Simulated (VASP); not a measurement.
# AlCr2C (P6_3/mmc) in VASP: further runs

Runs on AlCr2C. Level: PBE. Tasks: relaxation of shape and atoms at fixed volume.

Everything below comes from runs of VASP 6.6.1. Logs are shortened: lines on timing, memory, paths and dates and some standing lists are left out, and cuts for length are marked.

### 1 The cell of the first run

The structure is hexagonal, space group P6_3/mmc (No. 194). The conventional cell has a = 2.783 Å, b = 2.783 Å, c = 12.438 Å, α = 90.00°, β = 90.00°, γ = 120.00°. Al (site symmetry -6m2) has 6 Cr at 2.60 Å and 6 Al at 2.78 Å and 6 C at 3.50 Å within 3.6 Å. Within 2.8 Å of Cr (site symmetry 3m) lie 3 C at 1.93 Å and 3 Al at 2.60 Å and 9 Cr at 2.66 to 2.78 Å. C (site symmetry -3m) has 6 Cr at 1.93 Å within 2.6 Å.

### 2 Relaxation of shape and atoms at fixed volume, PBE (10.43 Å³/atom)

File INCAR:

```
PREC = Accurate
ENCUT = 600
EDIFF = 1E-7
ISMEAR = 0
SIGMA = 0.1
LREAL = False
LASPH = True
NELM = 60
ALGO = Normal
ISIF = 4
LWAVE = False
LCHARG = False
GGA = PE
IBRION = 2
NSW = 50
EDIFFG = -0.01
```

File KPOINTS:

```
Automatic mesh
0
Gamma
  12 12 4
```

File POSCAR:

```
AlCr2C
1.0
    2.7830077450      0.0000000000      0.0000000000
   -1.3915038725      2.4101554061      0.0000000000
    0.0000000000      0.0000000000     12.4382827056
Al Cr C
2 4 2
Direct
    0.6666666667      0.3333333333      0.2500000000
    0.3333333333      0.6666666667      0.7500000000
    0.3333333333      0.6666666667      0.4145941051
    0.6666666667      0.3333333333      0.9145941051
    0.6666666667      0.3333333333      0.5854058949
    0.3333333333      0.6666666667      0.0854058949
    0.0000000000      0.0000000000      0.5000000000
    0.0000000000      0.0000000000      0.0000000000
```

Potentials or basis: VASP PAW PBE potentials, release 64 (Al, Cr_pv, C).

The run is started by

```console
> cat potpaw_PBE.64/Al/POTCAR potpaw_PBE.64/Cr_pv/POTCAR potpaw_PBE.64/C/POTCAR > POTCAR
> mpirun -np 1 vasp_std > vasp.out
```

OUTCAR:

```text
PREC = Accurate
   ENCUT = 600
   EDIFF = 1E-7
   ISMEAR = 0
   LREAL = False
   LASPH = True
   NELM = 60
   ISIF = 4
   GGA = PE
   IBRION = 2
   NSW = 50
   EDIFFG = -0.01

 ion  position               nearest neighbor table
   1  0.667  0.333  0.250-   3 2.60   6 2.60   3 2.60   6 2.60   3 2.60   6 2.60
   2  0.333  0.667  0.750-   4 2.60   5 2.60   4 2.60   5 2.60   4 2.60   5 2.60
   3  0.333  0.667  0.415-   7 1.93   7 1.93   7 1.93   1 2.60   1 2.60   1 2.60   5 2.66   5 2.66
                             5 2.66
   4  0.667  0.333  0.915-   8 1.93   8 1.93   8 1.93   2 2.60   2 2.60   2 2.60   6 2.66   6 2.66
                             6 2.66
   5  0.667  0.333  0.585-   7 1.93   7 1.93   7 1.93   2 2.60   2 2.60   2 2.60   3 2.66   3 2.66
                             3 2.66
   6  0.333  0.667  0.085-   8 1.93   8 1.93   8 1.93   1 2.60   1 2.60   1 2.60   4 2.66   4 2.66
                             4 2.66
   7  0.000  0.000  0.500-   3 1.93   5 1.93   5 1.93   3 1.93   5 1.93   3 1.93
   8  0.000  0.000  0.000-   4 1.93   6 1.93   4 1.93   6 1.93   4 1.93   6 1.93

  LATTYP: Found a hexagonal cell.
 ALAT       =     2.7830077450
 C/A-ratio  =     4.4693669028

  Lattice vectors:

 A1 = (   2.7830077450,   0.0000000000,   0.0000000000)
 A2 = (  -1.3915038725,   2.4101554061,   0.0000000000)
 A3 = (   0.0000000000,   0.0000000000,  12.4382827056)

Analysis of symmetry for initial positions (statically):
=====================================================================
 Subroutine PRICEL returns:
 Original cell was already a primitive cell.

 Routine SETGRP: Setting up the symmetry group for a
 hexagonal supercell.

 Subroutine GETGRP returns: Found 24 space group operations
 (whereof 12 operations were pure point group operations)
 out of a pool of 24 trial point group operations.

The static configuration has the point symmetry D_3d.
 The point group associated with its full space group is D_6h.

Analysis of symmetry for dynamics (positions and initial velocities):
=====================================================================
 Subroutine PRICEL returns:
 Original cell was already a primitive cell.

 Routine SETGRP: Setting up the symmetry group for a
 hexagonal supercell.

 Subroutine GETGRP returns: Found 24 space group operations
 (whereof 12 operations were pure point group operations)
 out of a pool of 24 trial point group operations.

The dynamic configuration has the point symmetry D_3d.
 The point group associated with its full space group is D_6h.

 Subroutine INISYM returns: Found 24 space group operations
 (whereof 12 operations are pure point group operations),
 and found     1 'primitive' translations
[... 113 lines left out ...]
   ISIF   =      4    stress and relaxation
   ISYM   =      2    0-nonsym 1-usesym 2-fastsym
   POTIM  = 0.5000    time-step for ionic-motion
   TEBEG  =    0.0;   TEEND  =   0.0 temperature during run
   PSTRESS=    0.0 pullay stress
   NELECT =      62.0000    total number of electrons
   NUPDOWN=      -1.0000    fix difference up-down
   EMIN   =  10.00;   EMAX   =-10.00  energy-range for DOS
   EFERMI =   0.00;   METHOD = LEGACY
   ISMEAR =     0;   SIGMA  =   0.10  broadening in eV -4-tet -1-fermi 0-gaus
   EFERMI_NEDOS =   21; number of points for ismear=-14 and -15
   IALGO  =     38    algorithm
   IMIX   =      4    mixing-type and parameters
     AMIX     =   0.40;   BMIX     =  1.00
     AMIX_MAG =   1.60;   BMIX_MAG =  1.00
  volume/ion in A,a.u.               =      10.43        70.38
  Fermi-wavevector in a.u.,A,eV,Ry     =   1.482855  2.802190 29.917303  2.198860
  Thomas-Fermi vector in A             =   2.596589
   LORBIT       =      0    0 simple, 1 ext, 2 COOP (PROOUT), +10 PAW based schemes
   GGA     = PE    functional components
   LHFCALC =     F    Hartree Fock is set to
   AEXX    =    0.0000 exact exchange contribution
   IVDW    =     0    specifies the selected vdW correction
   LEPSILON=     F    determine dielectric tensor
   LRPA    =     F    only Hartree local field effects (RPA)
 conjugate gradient relaxation of ions
 non-spin polarized calculation
 Gauss-broadening in eV      SIGMA  =   0.10
  energy-cutoff  :      600.00
  volume of cell :       83.43
 maximum number of plane-waves:      2834
 NGX is ok and might be reduce to    24
   NGX = 11   NGY = 11   NGZ = 49

--------------------------------------- Ionic step        1  -------------------------------------------

 number of electron      62.0000000 magnetization

 Free energy of the ion-electron system (eV)
  ---------------------------------------------------
  ext. energy  EPLUGINS =         0.00000000
  ---------------------------------------------------
  free energy    TOTEN  =       -65.28185055 eV

  energy without entropy =      -65.25325031  energy(sigma->0) =      -65.26755043

------------------------ aborting loop because EDIFF is reached ----------------------------------------

  FORCE on cell =-STRESS in cart. coord.  units (eV):
  Direction    XX          YY          ZZ          XY          YZ          ZX
  --------------------------------------------------------------------------------------
  -------------------------------------------------------------------------------------
  Total        7.5685732      7.5685732      7.6279511      0.0000000      0.0000000      0.0000000
  in kB      145.3465451    145.3465451    146.4868349      0.0000000      0.0000000      0.0000000
  external PRESSURE =     145.7266417 kB  Pullay stress =       0.0000000 kB
[... 71 lines left out ...]
--------------------------------------- Ionic step        3  -------------------------------------------

 number of electron      61.9999995 magnetization

 Free energy of the ion-electron system (eV)
  ---------------------------------------------------
  ext. energy  EPLUGINS =         0.00000000
  ---------------------------------------------------
  free energy    TOTEN  =       -65.29481092 eV

  energy without entropy =      -65.26658490  energy(sigma->0) =      -65.28069791

 E-fermi :  10.7257     XC(G=0): -12.7833

 val. band max:       10.7088767122   @ k =   0.3333  -0.0000   0.0000
 cond. band min:      10.7364933242   @ k =   0.1667   0.0833   0.2500
 fundamental gap:      0.0276166120
 Fermi energy:        10.7257165495

 k-point     1 :       0.0000    0.0000    0.0000
  band No.  band energies     occupation
      1     -32.6870      2.00000
      2     -32.6847      2.00000
      3     -32.4175      2.00000
      4     -32.4175      2.00000
      5     -32.4175      2.00000
      6     -32.4175      2.00000
[... 949 lines left out ...]
     36      11.5997      0.00000
     37      11.7571      0.00000

 [... further k-points ...]
[... 5 lines left out ...]
  --------------------------------------------------------------------------------------
  -------------------------------------------------------------------------------------
  Total        6.8368981      6.8368981      6.8933038      0.0000000      0.0000000      0.0000000
  in kB      131.2954895    131.2954895    132.3787018      0.0000000      0.0000000      0.0000000
  external PRESSURE =     131.6565603 kB  Pullay stress =       0.0000000 kB
[... 23 lines left out ...]
  FREE ENERGIE OF THE ION-ELECTRON SYSTEM (eV)
  ---------------------------------------------------
  free  energy   TOTEN  =       -65.2948109242 eV

  energy  without entropy=      -65.2665848973  energy(sigma->0) =      -65.28069791

 reached required accuracy - stopping structural energy minimisation
```

It took 9.1 min on 1 thread of Intel Xeon Platinum 8259CL at 2.50GHz (Skylake/Cascade Lake), shared host; peak memory 0.35 GiB.

What came out:

* Free energy: -65.2948 eV
* Energy gained by relaxing: 1.6 meV/atom
* Ionic steps: 3
* Pressure after relaxing: 13.2 GPa
* Band gap on the k mesh: zero (bands 31 and 32 overlap by 0.87 eV)

Stress tensor (GPa, compression positive):
```
13.13  0.00  0.00
 0.00 13.13  0.00
 0.00  0.00 13.24
```

Step by step:
| step | energy change (eV) | largest force (eV/Å) | pressure (GPa) | volume (Å³) |
| --- | --- | --- | --- | --- |
| 1 | 0.0000 | 0.4183 | 14.57 | 83.43 |
| 2 | -0.0118 | 0.1212 | 12.77 | 83.43 |
| 3 | -0.0130 | 0.0005 | 13.17 | 83.43 |

Final structure:
```yaml
crystal:
  lattice:
    - [2.78275, 0.00000, 0.00000]
    - [-1.39138, 2.40993, 0.00000]
    - [0.00000, 0.00000, 12.44057]
  atoms:
    - { symbol: Al, position: [0.66667, 0.33333, 0.25000] }
    - { symbol: Al, position: [0.33333, 0.66667, 0.75000] }
    - { symbol: Cr, position: [0.33333, 0.66667, 0.41334] }
    - { symbol: Cr, position: [0.66667, 0.33333, 0.91334] }
    - { symbol: Cr, position: [0.66667, 0.33333, 0.58666] }
    - { symbol: Cr, position: [0.33333, 0.66667, 0.08666] }
    - { symbol: C, position: [0.00000, 0.00000, 0.50000] }
    - { symbol: C, position: [0.00000, 0.00000, 0.00000] }
```

Levels at points of the mesh, in eV from the Fermi level:
| k point | band 27 | band 28 | band 29 | band 30 | band 31 | band 32 | band 33 | band 34 | band 35 | band 36 |
| --- | --- | --- | --- | --- | --- | --- | --- | --- | --- | --- |
| (0.00, 0.00, 0.00) | -1.07 | -1.07 | -1.06 | -1.06 | -0.22 | -0.22 | -0.18 | -0.18 | 0.59 | 0.59 |
| (0.50, 0.00, 0.00) | -2.09 | -2.05 | 0.15 | 0.28 | 0.41 | 0.47 | 0.96 | 0.98 | 1.29 | 1.33 |
| (0.00, 0.00, 0.50) | -1.06 | -1.06 | -1.06 | -1.06 | -0.20 | -0.20 | -0.20 | -0.20 | 0.62 | 0.62 |
| (0.50, 0.00, 0.50) | -2.07 | -2.07 | 0.32 | 0.32 | 0.34 | 0.34 | 0.98 | 0.98 | 1.33 | 1.33 |

Caveat: the run has no spin polarisation.

### 3 Relaxation of shape and atoms at fixed volume, PBE (10.76 Å³/atom)

This run uses another cell than the first one, of 10.76 Å³/atom.

File INCAR:

```
SYSTEM = AlCr2C
PREC     = Accurate       ! precision mode
ENCUT    = 600            ! plane-wave cutoff, eV
EDIFF    = 1E-6           ! SCF threshold, eV
ISMEAR   = 0              ! smearing method
SIGMA    = 0.1            ! smearing width, eV
LREAL    = .False.        ! projectors in reciprocal space
LASPH    = .True.         ! aspherical terms in the spheres
NELM     = 60             ! most SCF steps
ALGO     = Normal         ! electronic algorithm
ISIF     = 4              ! what is computed and relaxed
LWAVE    = .False.        ! write WAVECAR
LCHARG   = .False.        ! write CHGCAR
GGA      = PE             ! functional
IBRION   = 2              ! ionic algorithm
NSW      = 50             ! ionic steps
EDIFFG   = -0.01          ! ionic threshold
```

File KPOINTS:

```
regular mesh
0
Gamma
  12 12 4
  0 0 0
```

File POSCAR:

```
AlCr2C
1.0
    2.8131745177      0.0000000000      0.0000000000
   -1.4065872589      2.4362805976      0.0000000000
    0.0000000000      0.0000000000     12.5614503013
Al Cr C
2 4 2
Direct
    0.6666666667      0.3333333333      0.2500000000
    0.3333333333      0.6666666667      0.7500000000
    0.3333333333      0.6666666667      0.4156980498
    0.6666666667      0.3333333333      0.9156980498
    0.6666666667      0.3333333333      0.5843019502
    0.3333333333      0.6666666667      0.0843019502
    0.0000000000      0.0000000000      0.5000000000
    0.0000000000      0.0000000000      0.0000000000
```

Potentials or basis: VASP PAW PBE potentials, release 64 (Al, Cr_pv, C).

The run is started by

```console
> cat potpaw_PBE.64/Al/POTCAR potpaw_PBE.64/Cr_pv/POTCAR potpaw_PBE.64/C/POTCAR > POTCAR
> mpirun -np 1 vasp_std > vasp.out
```

OUTCAR:

```text
SYSTEM = AlCr2C
   PREC = Accurate
   ENCUT = 600
   EDIFF = 1E-6
   ISMEAR = 0
   LREAL = .False.
   LASPH = .True.
   NELM = 60
   ISIF = 4
   GGA = PE
   IBRION = 2
   NSW = 50
   EDIFFG = -0.01

 ion  position               nearest neighbor table
   1  0.667  0.333  0.250-   3 2.64   6 2.64   3 2.64   6 2.64   3 2.64   6 2.64
   2  0.333  0.667  0.750-   4 2.64   5 2.64   4 2.64   5 2.64   4 2.64   5 2.64
   3  0.333  0.667  0.416-   7 1.94   7 1.94   7 1.94   1 2.64   1 2.64   1 2.64   5 2.67   5 2.67
                             5 2.67
   4  0.667  0.333  0.916-   8 1.94   8 1.94   8 1.94   2 2.64   2 2.64   2 2.64   6 2.67   6 2.67
                             6 2.67
   5  0.667  0.333  0.584-   7 1.94   7 1.94   7 1.94   2 2.64   2 2.64   2 2.64   3 2.67   3 2.67
                             3 2.67
   6  0.333  0.667  0.084-   8 1.94   8 1.94   8 1.94   1 2.64   1 2.64   1 2.64   4 2.67   4 2.67
                             4 2.67
[... 291 lines left out ...]
  ext. energy  EPLUGINS =         0.00000000
  ---------------------------------------------------
  free energy    TOTEN  =       -65.45440980 eV

  energy without entropy =      -65.42443361  energy(sigma->0) =      -65.43942171

 E-fermi :  10.3160     XC(G=0): -12.6177

 val. band max:       10.3126974649   @ k =   0.4167   0.0833   0.0000
 cond. band min:      10.3162504015   @ k =   0.1667   0.0833   0.2500
 fundamental gap:      0.0035529366
 Fermi energy:        10.3160067063

 k-point     1 :       0.0000    0.0000    0.0000
  band No.  band energies     occupation
      1     -33.0844      2.00000
      2     -33.0826      2.00000
      3     -32.8474      2.00000
      4     -32.8474      2.00000
      5     -32.8474      2.00000
      6     -32.8474      2.00000
[... 949 lines left out ...]
     36      11.1760      0.00000
     37      11.3730      0.00000

 [... further k-points ...]
[... 5 lines left out ...]
  --------------------------------------------------------------------------------------
  -------------------------------------------------------------------------------------
  Total        3.2182222      3.2182222      3.1978801     -0.0000000      0.0000000      0.0000000
  in kB       59.8911764     59.8911764     59.5126103     -0.0000000      0.0000000      0.0000000
  external PRESSURE =      59.7649877 kB  Pullay stress =       0.0000000 kB
[... 23 lines left out ...]
  FREE ENERGIE OF THE ION-ELECTRON SYSTEM (eV)
  ---------------------------------------------------
  free  energy   TOTEN  =       -65.4544098003 eV

  energy  without entropy=      -65.4244336147  energy(sigma->0) =      -65.43942171

 reached required accuracy - stopping structural energy minimisation
```

CONTCAR:

```text
AlCr2C
   1.00000000000000
     2.8129064758050655   -0.0000000000011228    0.0000000000000000
    -1.4064532379535004    2.4360484665099893    0.0000000000000000
     0.0000000000000000    0.0000000000000000   12.5638443768893531
  Al              Cr              C
     2     4     2
Direct
     0.6666666667000030    0.3333333332999970    0.2500000000000000
     0.3333333332999970    0.6666666667000030    0.7500000000000000
     0.3333333332999970    0.6666666667000030    0.4144457935049777
     0.6666666667000030    0.3333333332999970    0.9144457935049778
     0.6666666667000030    0.3333333332999970    0.5855542064950222
     0.3333333332999970    0.6666666667000030    0.0855542064950223
     0.0000000000000000    0.0000000000000000    0.5000000000000000
     0.0000000000000000    0.0000000000000000    1.0000000000000000

  0.00000000E+00  0.00000000E+00  0.00000000E+00
  0.00000000E+00  0.00000000E+00  0.00000000E+00
  0.00000000E+00  0.00000000E+00  0.00000000E+00
  0.00000000E+00  0.00000000E+00  0.00000000E+00
  0.00000000E+00  0.00000000E+00  0.00000000E+00
  0.00000000E+00  0.00000000E+00  0.00000000E+00
  0.00000000E+00  0.00000000E+00  0.00000000E+00
  0.00000000E+00  0.00000000E+00  0.00000000E+00
```

It took 9.2 min on 1 thread of Intel Xeon Platinum 8259CL at 2.50GHz (Skylake/Cascade Lake), shared host; peak memory 0.36 GiB.

What came out:

```yaml
Free_energy: -65.4544 eV
Energy_gained_by_relaxing: 1.6 meV/atom
Ionic_steps: 3
Pressure_after_relaxing: 6.0 GPa
Band_gap_on_the_k_mesh: zero (bands 31 and 32 overlap by 0.85 eV)
```

Forces in eV/Å, atoms in the order of the input:
```
Al   0.000  0.000  0.000
Al   0.000  0.000  0.000
Cr   0.000  0.000 -0.003
Cr   0.000  0.000 -0.003
Cr   0.000  0.000  0.003
Cr   0.000  0.000  0.003
C    0.000  0.000  0.000
C    0.000  0.000  0.000
```

Step by step:
| step | energy change (eV) | largest force (eV/Å) | pressure (GPa) | volume (Å³) |
| --- | --- | --- | --- | --- |
| 1 | 0.0000 | 0.3974 | 7.35 | 86.09 |
| 2 | -0.0118 | 0.0845 | 5.70 | 86.09 |
| 3 | -0.0124 | 0.0026 | 5.98 | 86.09 |

Final structure:
```
Al Cr C
1.0
     2.81291    0.00000    0.00000
    -1.40645    2.43605    0.00000
     0.00000    0.00000   12.56384
Al Cr C
2 4 2
Direct
  0.66667 0.33333 0.25000
  0.33333 0.66667 0.75000
  0.33333 0.66667 0.41445
  0.66667 0.33333 0.91445
  0.66667 0.33333 0.58555
  0.33333 0.66667 0.08555
  0.00000 0.00000 0.50000
  0.00000 0.00000 0.00000
```

Caveat: the run has no spin polarisation. Spin polarisation is off, so any magnetic state and its effect on volume and gap are missing.

The gap in the log of VASP goes by the Fermi energy; the results here count the filled bands.